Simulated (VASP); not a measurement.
The system is Si3B.

```
Si B
1.0
     4.82906    0.00000    0.00000
    -2.41453    4.18209    0.00000
     0.00000    0.00000    3.23414
Si B
3 1
Cartesian
  2.2956 0.0000 0.0000
  -1.1478 1.9881 0.0000
  1.2667 2.1940 0.0000
  0.0000 0.0000 0.0000
```

The cell was generated, and may not be a known phase.

* Program: VASP 6.6.1
* Task: relaxation of cell and atoms
* Functional: PBE
* Potentials or basis: VASP PAW PBE potentials, release 64 (Si, B)
* Cutoff: 500 eV
* k mesh: 5 × 5 × 6
* Occupations: gaussian, width 0.2 eV
* Spin: no spin polarisation

At the start: pressure -5.9 GPa; volume 16.33 Å³/atom.

Q: Where does the relaxation end?

A: Over 23 steps the energy falls by 553.4 meV/atom and the volume is 13.57 Å³/atom (-16.9 %); space group P-62m (No. 189, to 0.1 Å) before and after.

Step by step:
| step | energy change (eV) | largest force (eV/Å) | pressure (GPa) | volume (Å³) |
| --- | --- | --- | --- | --- |
| 1 | 0.0000 | 0.6425 | -5.85 | 65.32 |
| 2 | -0.3868 | 0.7514 | -2.90 | 59.79 |
| 3 | -0.8879 | 0.4282 | 30.92 | 44.61 |
| 4 | -0.9159 | 0.7033 | 7.94 | 51.40 |
| 5 | -0.9900 | 0.6371 | 14.30 | 49.06 |
| 6 | -1.0850 | 0.6188 | 15.82 | 48.46 |
| 7 | -1.3087 | 0.5422 | 20.85 | 46.65 |
| 8 | -1.0495 | 0.2520 | 38.43 | 42.94 |
| 9 | -1.3934 | 0.4868 | 23.75 | 45.64 |
| 10 | -1.3965 | 0.4372 | 26.55 | 44.99 |
| 11 | -1.5732 | 0.4628 | 22.50 | 45.78 |
| 12 | -1.8453 | 0.5299 | 12.86 | 48.17 |
| 13 | -1.8614 | 0.5404 | 10.66 | 48.85 |
| 14 | -1.9585 | 0.5672 | 7.48 | 49.82 |
| 15 | -2.0816 | 0.6342 | -0.49 | 52.76 |
| 16 | -2.0820 | 0.6374 | -0.78 | 52.90 |
| 17 | -2.0978 | 0.6106 | -0.64 | 52.92 |
| 18 | -2.1405 | 0.5096 | -0.18 | 52.98 |
| 19 | -2.1972 | 0.2121 | 1.06 | 53.10 |
| 20 | -2.1235 | 0.8001 | 5.03 | 53.34 |
| 21 | -2.2057 | 0.0460 | 1.73 | 53.15 |
| 22 | -2.2061 | 0.0036 | 1.92 | 53.16 |
| 23 | -2.2138 | 0.0089 | -0.38 | 54.28 |

Final structure:
```xyz
4
Lattice="5.0278 0.0000 0.0000 -2.5139 4.3542 0.0000 0.0000 0.0000 2.4794" Properties=species:S:1:pos:R:3 pbc="T T T"
Si    2.0559    0.0000    0.0000
Si    3.9999    1.7805    0.0000
Si    1.4859    2.5737    0.0000
B     0.0000    0.0000    0.0000
```

Caveat: the volume moved by over 15 % at a fixed basis, so the end points are rough; the highest band is partly filled, so the run has too few bands.

The PBE cell relaxation behind this (4 atoms in its input) took 2 min on one MPI rank of Intel Xeon 8481C. The command was `mpirun -np 1 vasp_std > vasp.out`. The host was shared with other jobs, which can slow a run.
